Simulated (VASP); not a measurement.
## Al6NiPd5: single point with PBE

The system is Al6NiPd5.

```
Al Ni Pd
1.0
     4.37795    0.00000    0.00000
     0.00000    4.37795    0.00000
     0.00000    0.00000    9.28703
Al Ni Pd
6 1 5
Direct
  0.00000 0.50000 0.66667
  0.00000 0.50000 0.00000
  0.00000 0.50000 0.33333
  0.50000 0.00000 0.66667
  0.50000 0.00000 0.00000
  0.50000 0.00000 0.33333
  0.00000 0.00000 0.50000
  0.00000 0.00000 0.83333
  0.00000 0.00000 0.16667
  0.50000 0.50000 0.83333
  0.50000 0.50000 0.16667
  0.50000 0.50000 0.50000
```

```yaml
Program: VASP 6.6.1
Task: single point
Functional: PBE
Potentials_or_basis: VASP PAW PBE potentials, release 64 (Al, Ni, Pd)
Cutoff: 600 eV
k_mesh: 4 × 4 × 2
Occupations: gaussian, width 0.1 eV
Spin: collinear spin, ferromagnetic start
Starting_moments: "[0.0, 0.0, 0.0, 0.0, 0.0, 0.0, 2.0, 0.0, 0.0, 0.0, 0.0, 0.0] μB"
Dipole_correction: no
Further_INCAR_settings: ALGO = Normal; EDIFF = 1e-06; NBANDS = 55
```

| Quantity | Value |
| --- | --- |
| Pressure | -6.0 GPa |
| Largest force | 0.443 eV/Å |
| Band gap on the k mesh | zero (filled and empty bands overlap) |
| Net moment | 0.00 μB per cell |
| Valence electrons inside the program's atomic spheres | Al 0.72, 0.73 (each value once); Ni 9.18; Pd 9.63, 9.61 (each value once) |

Forces on the atoms (eV/Å):
```
Al   0.000  0.000 -0.443
Al   0.000  0.000  0.000
Al   0.000  0.000  0.443
Al   0.000  0.000 -0.443
Al   0.000  0.000  0.000
Al   0.000  0.000  0.443
Ni   0.000  0.000  0.000
Pd   0.000  0.000 -0.087
Pd   0.000  0.000  0.087
Pd   0.000  0.000  0.072
Pd   0.000  0.000 -0.072
Pd   0.000  0.000  0.000
```

Stress tensor (GPa, compression positive):
```
-4.82  0.00  0.00
 0.00 -4.82  0.00
 0.00  0.00 -8.22
```

Levels at points of the mesh, in eV from the Fermi level:
Spin up:
| k point | band 34 | band 35 | band 36 | band 37 | band 38 | band 39 | band 40 | band 41 | band 42 | band 43 |
| --- | --- | --- | --- | --- | --- | --- | --- | --- | --- | --- |
| (0.00, 0.00, 0.00) | -1.54 | -0.98 | -0.32 | -0.32 | 0.85 | 0.85 | 0.86 | 0.86 | 1.50 | 1.76 |
| (0.50, 0.00, 0.00) | -1.80 | -1.73 | -1.62 | 1.01 | 1.03 | 1.10 | 1.16 | 1.21 | 1.25 | 2.20 |
| (0.50, 0.50, 0.00) | -1.64 | -1.59 | -1.59 | -1.22 | -1.20 | -1.11 | -1.09 | -0.83 | -0.65 | 3.04 |
| (0.00, 0.00, 0.50) | -1.12 | -0.98 | -0.97 | -0.97 | -0.86 | 1.21 | 1.78 | 1.98 | 2.03 | 2.07 |
| (0.50, 0.00, 0.50) | -1.69 | -1.59 | -1.18 | -0.81 | -0.65 | 1.62 | 1.72 | 1.76 | 1.82 | 2.25 |
| (0.50, 0.50, 0.50) | -1.72 | -1.64 | -1.63 | -1.63 | -1.46 | -1.04 | -1.04 | -0.83 | -0.66 | 1.82 |
Spin down:
| k point | band 36 | band 37 | band 38 | band 39 | band 40 | band 41 |
| --- | --- | --- | --- | --- | --- | --- |
| (0.00, 0.00, 0.00) | -0.32 | -0.32 | 0.85 | 0.85 | 0.86 | 0.86 |
| (0.50, 0.00, 0.00) | -1.63 | 1.01 | 1.03 | 1.10 | 1.16 | 1.21 |
| (0.50, 0.50, 0.00) | -1.59 | -1.22 | -1.20 | -1.11 | -1.09 | -0.83 |
| (0.00, 0.00, 0.50) | -0.97 | -0.97 | -0.86 | 1.21 | 1.78 | 1.98 |
| (0.50, 0.00, 0.50) | -1.18 | -0.81 | -0.65 | 1.62 | 1.72 | 1.76 |
| (0.50, 0.50, 0.50) | -1.63 | -1.63 | -1.46 | -1.04 | -1.04 | -0.83 |

Wall time 17 min on 1 thread of Intel Xeon 8259CL (shared host), peak memory 0.52 GiB.

Caveat: the cell stands under tension; the moments typed at the start vanished in this run.
